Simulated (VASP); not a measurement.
Input of a VASP 6.6.1 run:

POSCAR

```
Si
1.0
   -1.6269149300      1.6269149300      1.3203298500
    1.6269149300     -1.6269149300      1.3203298500
    1.6269149300      1.6269149300     -1.3203298500
Si
1
Direct
    0.0000000000      0.0000000000      0.0000000000
```

INCAR.step1

```
ALGO = Normal ; EDIFF = 1E-5
ENCUT = 600 ; GGA = PE
ISMEAR = -1 ; LASPH = T
LCHARG = F ; LREAL = F
LWAVE = T ; NBANDS = 8
NELM = 100 ; PREC = Accurate
SIGMA = 0.05
```

Contents of INCAR.step2:

```
AEXX = 0.2 ; AGGAC = 0.81
AGGAX = 0.72 ; ALDAC = 0.19
ALGO = Normal ; EDIFF = 1E-6
EDIFFG = -0.01 ; ENCUT = 600
GGA = B3 ; IBRION = 2
ISIF = 3 ; ISMEAR = -1
ISTART = 1 ; LASPH = T
LCHARG = F ; LHFCALC = T
LREAL = F ; LWAVE = F
NELM = 100 ; NSW = 60
PREC = Accurate ; PRECFOCK = Normal
SIGMA = 0.05
```

The input KPOINTS:

```
k-points
0
Gamma
  7 7 7
```

Potentials or basis: VASP PAW PBE potentials, release 64 (Si).

Command:

```console
$ cat potpaw_PBE.64/Si/POTCAR > POTCAR
$ cp INCAR.step1 INCAR
$ mpirun -np 1 vasp_std > vasp.out
$ cp INCAR.step2 INCAR
$ mpirun -np 1 vasp_std > vasp.out
```

(1) Estimate the relaxed volume.

(2) Predict the band gap on the k mesh.

Results:

(1) 15.70 Å³/atom.

(2) zero (bands 2 and 3 overlap by 13.44 eV).

Caveat: the k points lie up to 0.42 Å⁻¹ apart in the final cell, too coarse for converged energies and pressures of a metal; the PAW data sets were made with another functional, which shifts forces and pressure a little.

Cost: the B3LYP cell relaxation behind this needed 12 min of wall time on one MPI rank of AMD EPYC 9R45 (Zen 5). The host was shared, so the time is rough.
